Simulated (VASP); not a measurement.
# BN (P6_3/mmc) in VASP: further runs, part 2 of 2

VASP 6.6.1. Earlier steps stand in the parts before.

## (3) Single point, PBE

This run uses another cell than the first one, of 8.61 Å³/atom.

INCAR reads:

```
ALGO = Normal
EDIFF = 1E-6
ENCUT = 600
GGA = PE
GGA_COMPAT = F
ISIF = 2
ISMEAR = 0
LASPH = T
LCHARG = F
LREAL = F
LWAVE = F
NBANDS = 16
NELM = 120
PREC = Accurate
SIGMA = 0.01
```

KPOINTS reads:

```
k-points
0
Gamma
  12 12 4
```

POSCAR reads:

```
BN
1.0
    2.4644758610      0.0000000000      0.0000000000
   -1.2322379305      2.1342986980      0.0000000000
    0.0000000000      0.0000000000      6.5460173847
B N
2 2
Direct
    0.3333333333      0.6666666667      0.2500000000
    0.6666666667      0.3333333333      0.7500000000
    0.3333333333      0.6666666667      0.7500000000
    0.6666666667      0.3333333333      0.2500000000
```

Potentials or basis: VASP PAW PBE potentials, release 64 (B, N).

Launch:

```sh
$ cat potpaw_PBE.64/B/POTCAR potpaw_PBE.64/N/POTCAR > POTCAR
$ mpirun -np 1 vasp_std > vasp.out
```

OUTCAR:

```text
EDIFF = 1E-6
   ENCUT = 600
   GGA = PE
   ISIF = 2
   ISMEAR = 0
   LASPH = T
   LREAL = F
   NELM = 120
   PREC = Accurate

 ion  position               nearest neighbor table
   1  0.333  0.667  0.250-   4 1.42   4 1.42   4 1.42
   2  0.667  0.333  0.750-   3 1.42   3 1.42   3 1.42
   3  0.333  0.667  0.750-   2 1.42   2 1.42   2 1.42
   4  0.667  0.333  0.250-   1 1.42   1 1.42   1 1.42

  LATTYP: Found a hexagonal cell.
 ALAT       =     2.4644758610
 C/A-ratio  =     2.6561499296

  Lattice vectors:

 A1 = (   2.4644758610,   0.0000000000,   0.0000000000)
 A2 = (  -1.2322379305,   2.1342986980,   0.0000000000)
 A3 = (   0.0000000000,   0.0000000000,   6.5460173847)

Analysis of symmetry for initial positions (statically):
=====================================================================
 Subroutine PRICEL returns:
 Original cell was already a primitive cell.

 Routine SETGRP: Setting up the symmetry group for a
 hexagonal supercell.

 Subroutine GETGRP returns: Found 24 space group operations
 (whereof 12 operations were pure point group operations)
 out of a pool of 24 trial point group operations.

The static configuration has the point symmetry D_3d.
 The point group associated with its full space group is D_6h.

Analysis of symmetry for dynamics (positions and initial velocities):
=====================================================================
 Subroutine PRICEL returns:
 Original cell was already a primitive cell.

 Routine SETGRP: Setting up the symmetry group for a
 hexagonal supercell.

 Subroutine GETGRP returns: Found 24 space group operations
 (whereof 12 operations were pure point group operations)
 out of a pool of 24 trial point group operations.

The dynamic configuration has the point symmetry D_3d.
 The point group associated with its full space group is D_6h.

 Subroutine INISYM returns: Found 24 space group operations
 (whereof 12 operations are pure point group operations),
 and found     1 'primitive' translations

----------------------------------------------------------------------------------------

                                     Primitive cell

  volume of cell :      34.4316

  direct lattice vectors                    reciprocal lattice vectors
     2.464475861  0.000000000  0.000000000     0.405765792  0.234268990  0.000000000
    -1.232237930  2.134298698  0.000000000     0.000000000  0.468537980  0.000000000
     0.000000000  0.000000000  6.546017385     0.000000000  0.000000000  0.152764642

  length of vectors
     2.464475861  2.464475857  6.546017385     0.468537979  0.468537980  0.152764642

  position of ions in fractional coordinates (direct lattice)
     0.333333333  0.666666667  0.250000000
     0.666666667  0.333333333  0.750000000
     0.333333333  0.666666667  0.750000000
     0.666666667  0.333333333  0.250000000

  ion indices of the primitive-cell ions
   primitive index   ion index
                 1           1
                 2           2
                 3           3
[... 24 lines left out ...]
 ===========================================

 Found     57 irreducible k-points:

 Following reciprocal coordinates:
            Coordinates               Weight
  0.000000  0.000000  0.000000      1.000000
  0.083333 -0.000000  0.000000      6.000000
  0.166667 -0.000000  0.000000      6.000000
  0.250000 -0.000000  0.000000      6.000000
  0.333333 -0.000000  0.000000      6.000000
  0.416667 -0.000000  0.000000      6.000000
[... 16 lines left out ...]
  0.250000 -0.000000  0.250000     12.000000
  0.333333 -0.000000  0.250000     12.000000
 [... further k-points ...]
   k-points           NKPTS =     57   k-points in BZ     NKDIM =     57   number of bands    NBANDS=     16
   number of dos      NEDOS =    301   number of ions     NIONS =      4
   total plane-waves  NPLWV =  21600
   dimension x,y,z NGX =    20 NGY =   20 NGZ =   54
   dimension x,y,z NGXF=    40 NGYF=   40 NGZF=  108
   ions per type =               2   2
   NGX,Y,Z   is equivalent  to a cutoff of  13.49, 13.49, 13.71 a.u.
   NGXF,Y,Z  is equivalent  to a cutoff of  26.98, 26.98, 27.43 a.u.
 SYSTEM =  unknown system
   PREC   = accura    normal or accurate (medium, high low for compatibility)
   ISTART =      0    job   : 0-new  1-cont  2-samecut
   ICHARG =      2    charge: 1-file 2-atom 10-const
   ISPIN  =      1    spin polarized calculation?
   LNONCOLLINEAR =      F non collinear calculations
   LSORBIT =      F    spin-orbit coupling
   LASPH  =      T    aspherical Exc in radial PAW
   ENCUT  =  600.0 eV  44.10 Ry    6.64 a.u.   4.92  4.92 13.07*2*pi/ulx,y,z
   NELM   =    120;   NELMIN=  2; NELMDL= -5     # of ELM steps
   EDIFF  = 0.1E-05   stopping-criterion for ELM
   LREAL  =      F    real-space projection
   EDIFFG = 0.1E-04   stopping-criterion for IOM
   NSW    =      0    number of steps for IOM
   IBRION =     -1    ionic relax: 0-MD 1-quasi-New 2-CG
   NFREE  =      0    steps in history (QN), initial steepest desc. (CG)
   ISIF   =      2    stress and relaxation
   ISYM   =      2    0-nonsym 1-usesym 2-fastsym
   POTIM  = 0.5000    time-step for ionic-motion
   TEBEG  =    0.0;   TEEND  =   0.0 temperature during run
   PSTRESS=    0.0 pullay stress
   NELECT =      16.0000    total number of electrons
   NUPDOWN=      -1.0000    fix difference up-down
   EMIN   =  10.00;   EMAX   =-10.00  energy-range for DOS
   EFERMI =   0.00;   METHOD = LEGACY
   ISMEAR =     0;   SIGMA  =   0.01  broadening in eV -4-tet -1-fermi 0-gaus
   EFERMI_NEDOS =   21; number of points for ismear=-14 and -15
   IALGO  =     38    algorithm
   IMIX   =      4    mixing-type and parameters
     AMIX     =   0.40;   BMIX     =  1.00
     AMIX_MAG =   1.60;   BMIX_MAG =  1.00
  volume/ion in A,a.u.               =       8.61        58.09
  Fermi-wavevector in a.u.,A,eV,Ry     =   1.268029  2.396227 21.876774  1.607898
  Thomas-Fermi vector in A             =   2.401146
   LORBIT       =      0    0 simple, 1 ext, 2 COOP (PROOUT), +10 PAW based schemes
   GGA     = PE    functional components
   LHFCALC =     F    Hartree Fock is set to
   AEXX    =    0.0000 exact exchange contribution
   IVDW    =     0    specifies the selected vdW correction
   LEPSILON=     F    determine dielectric tensor
   LRPA    =     F    only Hartree local field effects (RPA)
 non-spin polarized calculation
 Gauss-broadening in eV      SIGMA  =   0.01
  energy-cutoff  :      600.00
  volume of cell :       34.43
 maximum number of plane-waves:      1179
 NGX is ok and might be reduce to    20

 number of electron      15.9999998 magnetization

 Free energy of the ion-electron system (eV)
  ---------------------------------------------------
  ext. energy  EPLUGINS =         0.00000000
  ---------------------------------------------------
  free energy    TOTEN  =       -35.05728042 eV

  energy without entropy =      -35.05728042  energy(sigma->0) =      -35.05728042

 E-fermi :   2.6629     XC(G=0): -10.2639

 val. band max:        2.5976265665   @ k =   0.3333   0.3333   0.5000
 cond. band min:       6.9295980275   @ k =   0.5000  -0.0000   0.0000
 fundamental gap:      4.3319714610
 Fermi energy:         2.6628977591

 k-point     1 :       0.0000    0.0000    0.0000
  band No.  band energies     occupation
      1     -15.5018      2.00000
      2     -15.1791      2.00000
      3      -3.9191      2.00000
      4      -1.6758      2.00000
      5       1.3260      2.00000
      6       1.3260      2.00000
[... 433 lines left out ...]
      3      -4.3918      2.00000
      4      -4.3286      2.00000
      5      -1.0291      2.00000
      6      -0.9830      2.00000
[... 8 lines left out ...]
     15      19.9722      0.00000
     16      21.9199      0.00000

 [... further k-points ...]

------------------------ aborting loop because EDIFF is reached ----------------------------------------

  FORCE on cell =-STRESS in cart. coord.  units (eV):
  Direction    XX          YY          ZZ          XY          YZ          ZX
  --------------------------------------------------------------------------------------
  -------------------------------------------------------------------------------------
  Total        4.8409765      4.8409764      0.7230025     -0.0000000     -0.0000000      0.0000000
  in kB      225.2613235    225.2613225     33.6429042     -0.0000000     -0.0000000      0.0000000
  external PRESSURE =     161.3885167 kB  Pullay stress =       0.0000000 kB

 VOLUME and BASIS-vectors are now :
 -----------------------------------------------------------------------------
  energy-cutoff  :      600.00
  volume of cell :       34.43
      direct lattice vectors                 reciprocal lattice vectors
     2.464475861  0.000000000  0.000000000     0.405765792  0.234268990  0.000000000
    -1.232237930  2.134298698  0.000000000     0.000000000  0.468537980  0.000000000
     0.000000000  0.000000000  6.546017385     0.000000000  0.000000000  0.152764642

 POSITION                                       TOTAL-FORCE (eV/Angst)
 -----------------------------------------------------------------------------------
     -0.00000      1.42287      1.63650         0.000000     -0.000000      0.000000
      1.23224      0.71143      4.90951        -0.000000      0.000000      0.000000
     -0.00000      1.42287      4.90951         0.000000     -0.000000      0.000000
      1.23224      0.71143      1.63650        -0.000000      0.000000      0.000000
 -----------------------------------------------------------------------------------
    total drift:                                0.000000     -0.000000      0.000000

  FREE ENERGIE OF THE ION-ELECTRON SYSTEM (eV)
  ---------------------------------------------------
  free  energy   TOTEN  =       -35.0572804229 eV

  energy  without entropy=      -35.0572804229  energy(sigma->0) =      -35.05728042
```

stdout:

```text
POSCAR found type information on POSCAR B N
 POSCAR found :  2 types and       4 ions
 scaLAPACK will be used
 LDA part: xc-table for (Slater+PW92), standard interpolation
 POSCAR, INCAR and KPOINTS ok, starting setup
 FFT: planning ... GRIDC
 FFT: planning ... GRID_SOFT
 FFT: planning ... GRID
 WAVECAR not read
 entering main loop
```

Run time: 30 s. Hardware: 1 thread of Intel Xeon 8481C, shared host; peak memory 0.16 GiB.

What came out:

```yaml
Free_energy: -35.0573 eV
Pressure: 16.1 GPa
Band_gap_on_the_k_mesh: 4.33 eV (least direct gap 4.76 eV)
```

Levels at points of the mesh, in eV from the valence-band top:
| k point | band 4 | band 5 | band 6 | band 7 | band 8 | band 9 | band 10 | band 11 | band 12 | band 13 |
| --- | --- | --- | --- | --- | --- | --- | --- | --- | --- | --- |
| (0.00, 0.00, 0.00) | -4.27 | -1.27 | -1.27 | -1.23 | -1.23 | 5.35 | 10.66 | 11.95 | 11.95 | 12.08 |
| (0.50, 0.00, 0.00) | -9.03 | -4.22 | -4.15 | -1.52 | -0.45 | 4.33 | 5.81 | 9.98 | 10.47 | 12.97 |
| (0.00, 0.00, 0.50) | -5.52 | -1.25 | -1.25 | -1.25 | -1.25 | 7.85 | 7.85 | 12.01 | 12.01 | 12.01 |
| (0.50, 0.00, 0.50) | -9.07 | -4.18 | -4.18 | -0.96 | -0.96 | 4.83 | 4.83 | 10.43 | 10.43 | 13.93 |

Caveat: the stress differs along the axes, from 3 to 23 GPa; this functional lacks dispersion, which binds layers or chains, so the pressure and a relaxed spacing across them are unreliable. A k mesh can miss the band edges.

## (4) Single point, PBE

This run uses another cell than the first one, of 8.25 Å³/atom.

INCAR reads:

```
SYSTEM = BN
PREC = Accurate
ENCUT = 600
EDIFF = 1E-6
ISMEAR = 0
SIGMA = 0.01
LREAL = .FALSE.
LASPH = .TRUE.
NELM = 120
ALGO = Normal
ISIF = 2
LWAVE = .FALSE.
LCHARG = .FALSE.
GGA = PE
NBANDS = 16
GGA_COMPAT = .FALSE.
```

KPOINTS reads:

```
Automatic mesh
0
G
  12 12 4
  0 0 0
```

POSCAR reads:

```
BN
1.0
    2.4297603092      0.0000000000      0.0000000000
   -1.2148801546      2.1042341483      0.0000000000
    0.0000000000      0.0000000000      6.4538076741
B N
2 2
Direct
    0.3333333333      0.6666666667      0.2500000000
    0.6666666667      0.3333333333      0.7500000000
    0.3333333333      0.6666666667      0.7500000000
    0.6666666667      0.3333333333      0.2500000000
```

Launch:

```sh
$ cat potpaw_PBE.64/B/POTCAR potpaw_PBE.64/N/POTCAR > POTCAR
$ mpirun -np 1 vasp_std > vasp.out
```

Wall time 26 s (1 thread of Intel Xeon 8481C, shared host); peak memory 0.17 GiB.

Results (log left out):

- Free energy: -34.8516 eV
- Pressure: 29.5 GPa
- Band gap on the k mesh: 4.37 eV (least direct gap 4.84 eV)

Stress tensor (GPa, compression positive):
```
42.23  0.00  0.00
 0.00 42.23  0.00
 0.00  0.00  4.11
```

Levels at points of the mesh, in eV from the valence-band top:
| k point | band 6 | band 7 | band 8 | band 9 | band 10 | band 11 |
| --- | --- | --- | --- | --- | --- | --- |
| (0.00, 0.00, 0.00) | -1.21 | -1.17 | -1.17 | 5.43 | 10.98 | 12.31 |
| (0.50, 0.00, 0.00) | -4.21 | -1.60 | -0.46 | 4.37 | 5.96 | 10.38 |
| (0.00, 0.00, 0.50) | -1.19 | -1.19 | -1.19 | 8.06 | 8.06 | 12.38 |
| (0.50, 0.00, 0.50) | -4.24 | -1.01 | -1.01 | 4.90 | 4.90 | 10.89 |

Caveat: the stress differs along the axes, from 4 to 42 GPa; this functional lacks dispersion, which binds layers or chains, so the pressure and a relaxed spacing across them are unreliable.

## (5) Single point, PBE

This run uses another cell than the first one, of 9.68 Å³/atom.

INCAR reads:

```
SYSTEM = BN
PREC = Accurate
ENCUT = 600
EDIFF = 1E-6
ISMEAR = 0
SIGMA = 0.01
LREAL = .False.
LASPH = .True.
NELM = 120
ALGO = Normal
ISIF = 2
LWAVE = .False.
LCHARG = .False.
GGA = PE
NBANDS = 16
GGA_COMPAT = .False.
```

KPOINTS reads:

```
Automatic mesh
0
Gamma
  12 12 4
  0 0 0
```

POSCAR reads:

```
BN
1.0
    2.5631581854      0.0000000000      0.0000000000
   -1.2815790927      2.2197600976      0.0000000000
    0.0000000000      0.0000000000      6.8081324336
B N
2 2
Direct
    0.3333333333      0.6666666667      0.2500000000
    0.6666666667      0.3333333333      0.7500000000
    0.3333333333      0.6666666667      0.7500000000
    0.6666666667      0.3333333333      0.2500000000
```

Launch:

```sh
$ cat potpaw_PBE.64/B/POTCAR potpaw_PBE.64/N/POTCAR > POTCAR
$ mpirun -np 1 vasp_std > vasp.out
```

Wall time 37 s (1 thread of Intel Xeon 8481C, shared host); peak memory 0.17 GiB.

The run converged. Its results:

```yaml
Free_energy: -35.0861 eV
Pressure: -12.1 GPa
Band_gap_on_the_k_mesh: 4.19 eV (least direct gap 4.47 eV)
```

Stress tensor (GPa, compression positive):
```
-19.09   0.00   0.00
  0.00 -19.09   0.00
  0.00   0.00   1.82
```

Levels at points of the mesh, in eV from the valence-band top:
| k point | band 4 | band 5 | band 6 | band 7 | band 8 | band 9 | band 10 | band 11 | band 12 | band 13 |
| --- | --- | --- | --- | --- | --- | --- | --- | --- | --- | --- |
| (0.00, 0.00, 0.00) | -3.85 | -1.41 | -1.41 | -1.37 | -1.37 | 5.09 | 9.79 | 10.96 | 10.98 | 10.98 |
| (0.50, 0.00, 0.00) | -8.56 | -4.04 | -3.98 | -1.32 | -0.41 | 4.19 | 5.39 | 8.88 | 9.23 | 12.35 |
| (0.00, 0.00, 0.50) | -4.92 | -1.39 | -1.39 | -1.39 | -1.39 | 7.24 | 7.24 | 11.03 | 11.03 | 11.03 |
| (0.50, 0.00, 0.50) | -8.60 | -4.01 | -4.01 | -0.85 | -0.85 | 4.60 | 4.60 | 9.19 | 9.19 | 13.11 |

Caveat: the stress differs along the axes, from -19 to 2 GPa; this functional lacks dispersion, which binds layers or chains, so the pressure and a relaxed spacing across them are unreliable. Expect the measured gap to be larger: semilocal functionals such as PBE lack the derivative discontinuity.

## (6) Summary

| cell | gap on the mesh (eV) | pressure (GPa) |
| --- | --- | --- |
| a = 2.531, b = 2.531, c = 6.723 Å, angles 90.0, 90.0, 120.0°, 4 atoms | 4.24 | -4.3 |
| a = 2.464, b = 2.464, c = 6.546 Å, angles 90.0, 90.0, 120.0°, 4 atoms | 4.33 | 16.1 |
| a = 2.430, b = 2.430, c = 6.454 Å, angles 90.0, 90.0, 120.0°, 4 atoms | 4.37 | 29.5 |
| a = 2.563, b = 2.563, c = 6.808 Å, angles 90.0, 90.0, 120.0°, 4 atoms | 4.19 | -12.1 |

Alike in all rows: task single point; level PBE; potentials or basis VASP PAW PBE potentials, release 64 (B, N); no spin polarisation; k mesh 12 × 12 × 4; cutoff (eV) 600; smearing gaussian 0.01 eV.

Caveats: this functional lacks dispersion, which binds layers or chains, so the pressure and a relaxed spacing across them are unreliable; the stress differs along the axes, from -8 to 2 GPa (at least some runs); the stress differs along the axes, from 3 to 23 GPa (at least some runs); the stress differs along the axes, from 4 to 42 GPa (at least some runs); the stress differs along the axes, from -19 to 2 GPa (at least some runs).

Total energies depend on the potentials used, so only differences within one code and one set of settings carry meaning.
